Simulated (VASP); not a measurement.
# WS2 (P6_3/mmc) in VASP: settings compared

WS2 is run at these levels: PBEsol, r2SCAN; tasks: single point.

Program: VASP 6.6.1. These are calculated values, not measurements. Logs are shortened: lines on timing, memory, paths and dates and some standing lists are left out, and cuts for length are marked.

## 1. The cell of the first run

The structure is hexagonal, space group P6_3/mmc (No. 194). Conventional cell: a = 3.154 Å, b = 3.154 Å, c = 12.143 Å, α = 90.00°, β = 90.00°, γ = 120.00°. W (site symmetry -6m2) has 6 S at 2.41 Å and 6 W at 3.15 Å within 3.2 Å. Within 3.2 Å of S (site symmetry 3m) lie 3 W at 2.41 Å and 7 S at 3.15 Å.

## 2. Single point, PBEsol

INCAR reads:

```
SYSTEM = WS2
  PREC = Accurate
  ENCUT = 520
  EDIFF = 1E-6
  ISMEAR = 0
  SIGMA = 0.02
  LREAL = .FALSE.
  LASPH = .TRUE.
  NELM = 100
  ALGO = Normal
  ISIF = 2
  LWAVE = .FALSE.
  LCHARG = .FALSE.
  GGA = PS
  NBANDS = 35
```

KPOINTS reads:

```
regular mesh
0
G
  12 12 4
  0 0 0
```

POSCAR reads:

```
WS2
1.0
    3.1537892862      0.0000000000      0.0000000000
   -1.5768946431      2.7312616401      0.0000000000
    0.0000000000      0.0000000000     12.1432901544
W S
2 4
Direct
    0.3333333333      0.6666666667      0.2500000000
    0.6666666667      0.3333333333      0.7500000000
    0.3333333333      0.6666666667      0.6203061671
    0.6666666667      0.3333333333      0.1203061671
    0.3333333333      0.6666666667      0.8796938329
    0.6666666667      0.3333333333      0.3796938329
```

Potentials or basis: VASP PAW PBE potentials, release 64 (W_sv, S).

Command:

```bash
$ cat potpaw_PBE.64/W_sv/POTCAR potpaw_PBE.64/S/POTCAR > POTCAR
$ mpirun -np 1 vasp_std > vasp.out
```

OUTCAR:

```text
SYSTEM = WS2
   PREC = Accurate
   ENCUT = 520
   EDIFF = 1E-6
   ISMEAR = 0
   LREAL = .FALSE.
   LASPH = .TRUE.
   NELM = 100
   ISIF = 2
   GGA = PS

 ion  position               nearest neighbor table
   1  0.333  0.667  0.250-   4 2.41   6 2.41   4 2.41   6 2.41   4 2.41   6 2.41
   2  0.667  0.333  0.750-   3 2.41   5 2.41   3 2.41   5 2.41   3 2.41   5 2.41
   3  0.333  0.667  0.620-   2 2.41   2 2.41   2 2.41
   4  0.667  0.333  0.120-   1 2.41   1 2.41   1 2.41
   5  0.333  0.667  0.880-   2 2.41   2 2.41   2 2.41
   6  0.667  0.333  0.380-   1 2.41   1 2.41   1 2.41

  LATTYP: Found a hexagonal cell.
 ALAT       =     3.1537892862
 C/A-ratio  =     3.8503809394

  Lattice vectors:

 A1 = (   3.1537892862,   0.0000000000,   0.0000000000)
 A2 = (  -1.5768946431,   2.7312616401,   0.0000000000)
 A3 = (   0.0000000000,   0.0000000000,  12.1432901544)

Analysis of symmetry for initial positions (statically):
=====================================================================
 Subroutine PRICEL returns:
 Original cell was already a primitive cell.

 Routine SETGRP: Setting up the symmetry group for a
 hexagonal supercell.

 Subroutine GETGRP returns: Found 24 space group operations
 (whereof 12 operations were pure point group operations)
 out of a pool of 24 trial point group operations.

The static configuration has the point symmetry D_3d.
 The point group associated with its full space group is D_6h.

Analysis of symmetry for dynamics (positions and initial velocities):
=====================================================================
 Subroutine PRICEL returns:
 Original cell was already a primitive cell.

 Routine SETGRP: Setting up the symmetry group for a
 hexagonal supercell.

 Subroutine GETGRP returns: Found 24 space group operations
 (whereof 12 operations were pure point group operations)
 out of a pool of 24 trial point group operations.

The dynamic configuration has the point symmetry D_3d.
 The point group associated with its full space group is D_6h.

 Subroutine INISYM returns: Found 24 space group operations
 (whereof 12 operations are pure point group operations),
 and found     1 'primitive' translations

----------------------------------------------------------------------------------------

                                     Primitive cell

  volume of cell :     104.6002

  direct lattice vectors                    reciprocal lattice vectors
     3.153789286  0.000000000  0.000000000     0.317078888  0.183065581  0.000000000
    -1.576894643  2.731261640  0.000000000     0.000000000  0.366131163  0.000000000
     0.000000000  0.000000000 12.143290154     0.000000000  0.000000000  0.082350005

  length of vectors
     3.153789286  3.153789286 12.143290154     0.366131163  0.366131163  0.082350005

  position of ions in fractional coordinates (direct lattice)
     0.333333333  0.666666667  0.250000000
     0.666666667  0.333333333  0.750000000
     0.333333333  0.666666667  0.620306167
     0.666666667  0.333333333  0.120306167
     0.333333333  0.666666667  0.879693833
     0.666666667  0.333333333  0.379693833

  ion indices of the primitive-cell ions
   primitive index   ion index
                 1           1
                 2           2
                 3           3
                 4           4
                 5           5
                 6           6

----------------------------------------------------------------------------------------

 KPOINTS: regular mesh

Automatic generation of k-mesh.
 Grid dimensions read from file:
 generate k-points for:   12   12    4

 Generating k-lattice:

  Cartesian coordinates                     Fractional coordinates (reciprocal lattice)
     0.026423241  0.015255465  0.000000000     0.083333333  0.000000000  0.000000000
     0.000000000  0.030510930  0.000000000     0.000000000  0.083333333  0.000000000
     0.000000000  0.000000000  0.020587501     0.000000000  0.000000000  0.250000000

  Length of vectors
     0.030510930  0.030510930  0.020587501

  Shift w.r.t. Gamma in fractional coordinates (k-lattice)
     0.000000000  0.000000000  0.000000000

 Subroutine IBZKPT returns following result:
 ===========================================

 Found     57 irreducible k-points:

 Following reciprocal coordinates:
            Coordinates               Weight
  0.000000  0.000000  0.000000      1.000000
  0.083333 -0.000000  0.000000      6.000000
  0.166667 -0.000000  0.000000      6.000000
  0.250000 -0.000000  0.000000      6.000000
  0.333333 -0.000000  0.000000      6.000000
  0.416667  0.000000  0.000000      6.000000
[... 16 lines left out ...]
  0.250000 -0.000000  0.250000     12.000000
  0.333333 -0.000000  0.250000     12.000000
 [... further k-points ...]
   k-points           NKPTS =     57   k-points in BZ     NKDIM =     57   number of bands    NBANDS=     35
   number of dos      NEDOS =    301   number of ions     NIONS =      6
   total plane-waves  NPLWV =  51840
   dimension x,y,z NGX =    24 NGY =   24 NGZ =   90
   dimension x,y,z NGXF=    48 NGYF=   48 NGZF=  180
   ions per type =               2   4
   NGX,Y,Z   is equivalent  to a cutoff of  12.65, 12.65, 12.32 a.u.
   NGXF,Y,Z  is equivalent  to a cutoff of  25.30, 25.30, 24.64 a.u.
 SYSTEM =  WS2
   PREC   = accura    normal or accurate (medium, high low for compatibility)
   ISTART =      0    job   : 0-new  1-cont  2-samecut
   ICHARG =      2    charge: 1-file 2-atom 10-const
   ISPIN  =      1    spin polarized calculation?
   LNONCOLLINEAR =      F non collinear calculations
   LSORBIT =      F    spin-orbit coupling
   LASPH  =      T    aspherical Exc in radial PAW
   ENCUT  =  520.0 eV  38.22 Ry    6.18 a.u.   5.86  5.86 22.58*2*pi/ulx,y,z
   NELM   =    100;   NELMIN=  2; NELMDL= -5     # of ELM steps
   EDIFF  = 0.1E-05   stopping-criterion for ELM
   LREAL  =      F    real-space projection
   EDIFFG = 0.1E-04   stopping-criterion for IOM
   NSW    =      0    number of steps for IOM
   IBRION =     -1    ionic relax: 0-MD 1-quasi-New 2-CG
   NFREE  =      0    steps in history (QN), initial steepest desc. (CG)
   ISIF   =      2    stress and relaxation
   ISYM   =      2    0-nonsym 1-usesym 2-fastsym
   POTIM  = 0.5000    time-step for ionic-motion
   TEBEG  =    0.0;   TEEND  =   0.0 temperature during run
   PSTRESS=    0.0 pullay stress
   NELECT =      52.0000    total number of electrons
   NUPDOWN=      -1.0000    fix difference up-down
   EMIN   =  10.00;   EMAX   =-10.00  energy-range for DOS
   EFERMI =   0.00;   METHOD = LEGACY
   ISMEAR =     0;   SIGMA  =   0.02  broadening in eV -4-tet -1-fermi 0-gaus
   EFERMI_NEDOS =   21; number of points for ismear=-14 and -15
   IALGO  =     38    algorithm
   IMIX   =      4    mixing-type and parameters
     AMIX     =   0.40;   BMIX     =  1.00
     AMIX_MAG =   1.60;   BMIX_MAG =  1.00
  volume/ion in A,a.u.               =      17.43       117.65
  Fermi-wavevector in a.u.,A,eV,Ry     =   1.296876  2.450741 22.883471  1.681888
  Thomas-Fermi vector in A             =   2.428304
   LORBIT       =      0    0 simple, 1 ext, 2 COOP (PROOUT), +10 PAW based schemes
   GGA     = PS    functional components
   LHFCALC =     F    Hartree Fock is set to
   AEXX    =    0.0000 exact exchange contribution
   IVDW    =     0    specifies the selected vdW correction
   LEPSILON=     F    determine dielectric tensor
   LRPA    =     F    only Hartree local field effects (RPA)
 non-spin polarized calculation
 Gauss-broadening in eV      SIGMA  =   0.02
  energy-cutoff  :      520.00
  volume of cell :      104.60
 maximum number of plane-waves:      2841
 NGX is ok and might be reduce to    24

 number of electron      51.9999999 magnetization

 Free energy of the ion-electron system (eV)
  ---------------------------------------------------
  ext. energy  EPLUGINS =         0.00000000
  ---------------------------------------------------
  free energy    TOTEN  =       -50.52837438 eV

  energy without entropy =      -50.52837438  energy(sigma->0) =      -50.52837438

 E-fermi :   7.7909     XC(G=0): -11.2488

 val. band max:        7.6326576333   @ k =   0.0000   0.0000   0.0000
 cond. band min:       8.4952217666   @ k =   0.1667   0.1667   0.0000
 fundamental gap:      0.8625641333
 Fermi energy:         7.7908708672

 k-point     1 :       0.0000    0.0000    0.0000
  band No.  band energies     occupation
      1     -66.9696      2.00000
      2     -66.9696      2.00000
      3     -31.2362      2.00000
      4     -31.2362      2.00000
      5     -31.0502      2.00000
      6     -31.0502      2.00000
[... 27 lines left out ...]
     34      10.1638      0.00000
     35      12.3186      0.00000

 k-point     2 :       0.0833   -0.0000    0.0000
  band No.  band energies     occupation
      1     -66.9683      2.00000
      2     -66.9683      2.00000
      3     -31.2317      2.00000
      4     -31.2316      2.00000
      5     -31.0755      2.00000
      6     -31.0755      2.00000
[... 27 lines left out ...]
     34      10.1502      0.00000
     35      12.8703      0.00000

 k-point     3 :       0.1667   -0.0000    0.0000
  band No.  band energies     occupation
      1     -66.9648      2.00000
      2     -66.9648      2.00000
      3     -31.2192      2.00000
      4     -31.2191      2.00000
      5     -31.1441      2.00000
      6     -31.1441      2.00000
[... 27 lines left out ...]
     34      10.6970      0.00000
     35      13.9657      0.00000

 k-point     4 :       0.2500   -0.0000    0.0000
  band No.  band energies     occupation
      1     -66.9600      2.00000
      2     -66.9600      2.00000
      3     -31.2365      2.00000
      4     -31.2365      2.00000
      5     -31.2021      2.00000
      6     -31.2021      2.00000
[... 27 lines left out ...]
     34      11.2725      0.00000
     35      14.3403      0.00000

 k-point     5 :       0.3333   -0.0000    0.0000
  band No.  band energies     occupation
      1     -66.9552      2.00000
      2     -66.9552      2.00000
      3     -31.3275      2.00000
      4     -31.3275      2.00000
      5     -31.1850      2.00000
      6     -31.1849      2.00000
[... 638 lines left out ...]
 k-point    22 :       0.1667   -0.0000    0.2500
  band No.  band energies     occupation
      1     -66.9648      2.00000
      2     -66.9648      2.00000
      3     -31.2192      2.00000
      4     -31.2191      2.00000
      5     -31.1441      2.00000
      6     -31.1441      2.00000
[... 27 lines left out ...]
     34      10.6797      0.00000
     35      13.9961      0.00000

 k-point    23 :       0.2500   -0.0000    0.2500
  band No.  band energies     occupation
      1     -66.9600      2.00000
      2     -66.9600      2.00000
      3     -31.2365      2.00000
      4     -31.2365      2.00000
      5     -31.2021      2.00000
      6     -31.2021      2.00000
[... 27 lines left out ...]
     34      11.2341      0.00000
     35      14.2159      0.00000

 k-point    24 :       0.3333   -0.0000    0.2500
  band No.  band energies     occupation
      1     -66.9552      2.00000
      2     -66.9552      2.00000
      3     -31.3275      2.00000
      4     -31.3275      2.00000
      5     -31.1849      2.00000
      6     -31.1849      2.00000
[... 27 lines left out ...]
     34      11.6397      0.00000
     35      13.2930      0.00000

 [... further k-points ...]
[... 5 lines left out ...]
  --------------------------------------------------------------------------------------
  -------------------------------------------------------------------------------------
  Total       -0.7996697     -0.7996697     -0.4464749      0.0000000      0.0000000      0.0000000
  in kB      -12.2486683    -12.2486683     -6.8387269      0.0000000      0.0000000      0.0000000
  external PRESSURE =     -10.4453545 kB  Pullay stress =       0.0000000 kB

 VOLUME and BASIS-vectors are now :
 -----------------------------------------------------------------------------
  energy-cutoff  :      520.00
  volume of cell :      104.60
      direct lattice vectors                 reciprocal lattice vectors
     3.153789286  0.000000000  0.000000000     0.317078888  0.183065581  0.000000000
    -1.576894643  2.731261640  0.000000000     0.000000000  0.366131163  0.000000000
     0.000000000  0.000000000 12.143290154     0.000000000  0.000000000  0.082350005

 POSITION                                       TOTAL-FORCE (eV/Angst)
 -----------------------------------------------------------------------------------
     -0.00000      1.82084      3.03582         0.000000     -0.000000     -0.000000
      1.57689      0.91042      9.10747         0.000000      0.000000     -0.000000
     -0.00000      1.82084      7.53256        -0.000000     -0.000000      0.242988
      1.57689      0.91042      1.46091         0.000000      0.000000      0.242988
     -0.00000      1.82084     10.68238        -0.000000     -0.000000     -0.242988
      1.57689      0.91042      4.61073         0.000000      0.000000     -0.242988
 -----------------------------------------------------------------------------------
    total drift:                                0.000000     -0.000000      0.000000

  FREE ENERGIE OF THE ION-ELECTRON SYSTEM (eV)
  ---------------------------------------------------
  free  energy   TOTEN  =       -50.5283743802 eV

  energy  without entropy=      -50.5283743802  energy(sigma->0) =      -50.52837438
```

It took 2.3 min on 1 thread of Intel Xeon Platinum 8488C (Sapphire Rapids), shared host; peak memory 0.32 GiB.

What came out:

```
Free energy            : -50.5284 eV
Pressure               : -1.0 GPa
Largest force          : 0.243 eV/Å
Band gap on the k mesh : 0.86 eV (least direct gap 1.82 eV)
```

Forces in eV/Å, atoms in the order of the input:
```
W    0.000  0.000  0.000
W    0.000  0.000  0.000
S    0.000  0.000  0.243
S    0.000  0.000  0.243
S    0.000  0.000 -0.243
S    0.000  0.000 -0.243
```

Stress tensor (GPa, compression positive):
```
-1.22  0.00  0.00
 0.00 -1.22  0.00
 0.00  0.00 -0.68
```

Levels at points of the mesh, in eV from the valence-band top:
```tsv
k point	band 24	band 25	band 26	band 27	band 28	band 29
(0.00, 0.00, 0.00)	-1.40	-1.32	0.00	2.26	2.26	2.27
(0.50, 0.00, 0.00)	-1.80	-1.75	-1.57	2.27	2.33	2.51
(0.00, 0.00, 0.50)	-2.23	-0.31	-0.31	2.25	2.25	2.25
(0.50, 0.00, 0.50)	-1.88	-1.67	-1.67	2.30	2.30	2.72
```

Caveat: the PAW data sets were made with another functional, which shifts forces and pressure a little; spin-orbit coupling is left out, which moves the levels of the heavy elements; this functional lacks dispersion, which binds layers or chains, so the pressure and a relaxed spacing across them are unreliable. A hybrid or GW would open this gap; PBEsol tends to underestimate it.

## 3. Single point, r2SCAN

POSCAR is that of step 2.

INCAR.step1 reads:

```
SYSTEM = WS2
ALGO     = Normal         ! electronic algorithm
EDIFF    = 1E-4           ! SCF threshold, eV
ENCUT    = 520            ! plane-wave cutoff, eV
GGA      = PE             ! functional
ISMEAR   = 0              ! smearing method
LASPH    = .TRUE.         ! aspherical terms in the spheres
LCHARG   = .FALSE.        ! write CHGCAR
LREAL    = .FALSE.        ! projectors in reciprocal space
LWAVE    = .TRUE.         ! write WAVECAR
NBANDS   = 35             ! bands
NELM     = 80             ! most SCF steps
PREC     = Accurate       ! precision mode
SIGMA    = 0.02           ! smearing width, eV
```

INCAR.step2 reads:

```
SYSTEM = WS2
ALGO     = Normal         ! electronic algorithm
EDIFF    = 1E-7           ! SCF threshold, eV
ENCUT    = 520            ! plane-wave cutoff, eV
ISIF     = 2              ! what is computed and relaxed
ISMEAR   = 0              ! smearing method
ISTART   = 1            
LASPH    = .TRUE.         ! aspherical terms in the spheres
LCHARG   = .FALSE.        ! write CHGCAR
LMIXTAU  = .TRUE.       
LREAL    = .FALSE.        ! projectors in reciprocal space
LWAVE    = .FALSE.        ! write WAVECAR
METAGGA  = R2SCAN         ! meta-GGA
NBANDS   = 35             ! bands
NELM     = 80             ! most SCF steps
PREC     = Accurate       ! precision mode
SIGMA    = 0.02           ! smearing width, eV
```

KPOINTS reads:

```
k-points
0
G
  12 12 4
  0 0 0
```

Potentials or basis: VASP PAW PBE potentials, release 64 (W_sv, S).

Command:

```bash
$ cat potpaw_PBE.64/W_sv/POTCAR potpaw_PBE.64/S/POTCAR > POTCAR
$ cp INCAR.step1 INCAR
$ mpirun -np 1 vasp_std > vasp.out
$ cp INCAR.step2 INCAR
$ mpirun -np 1 vasp_std > vasp.out
```

It took 9.2 min on 1 thread of Intel Xeon Platinum 8488C (Sapphire Rapids), shared host; peak memory 0.33 GiB.

The run converged. Its results:

```yaml
Free_energy: -140.0686 eV
Pressure: 2.4 GPa
Largest_force: 0.265 eV/Å
Band_gap_on_the_k_mesh: 1.01 eV (least direct gap 1.96 eV)
```

Forces on the atoms (eV/Å):
```
W    0.000  0.000  0.000
W    0.000  0.000  0.000
S    0.000  0.000  0.265
S    0.000  0.000  0.265
S    0.000  0.000 -0.265
S    0.000  0.000 -0.265
```

Stress tensor (GPa, compression positive):
```
2.95 0.00 0.00
0.00 2.95 0.00
0.00 0.00 1.31
```

Levels at points of the mesh, in eV from the valence-band top:
| k point | band 23 | band 24 | band 25 | band 26 | band 27 | band 28 | band 29 | band 30 |
| --- | --- | --- | --- | --- | --- | --- | --- | --- |
| (0.00, 0.00, 0.00) | -2.35 | -1.55 | -1.32 | 0.00 | 2.40 | 2.40 | 2.41 | 2.41 |
| (0.50, 0.00, 0.00) | -2.19 | -1.93 | -1.87 | -1.65 | 2.41 | 2.46 | 2.67 | 3.00 |
| (0.00, 0.00, 0.50) | -2.39 | -2.39 | -0.33 | -0.33 | 2.39 | 2.39 | 2.39 | 2.39 |
| (0.50, 0.00, 0.50) | -2.06 | -2.06 | -1.74 | -1.74 | 2.43 | 2.43 | 2.86 | 2.86 |

Caveat: the PAW data sets were made with another functional, which shifts forces and pressure a little; spin-orbit coupling is left out, which moves the levels of the heavy elements.
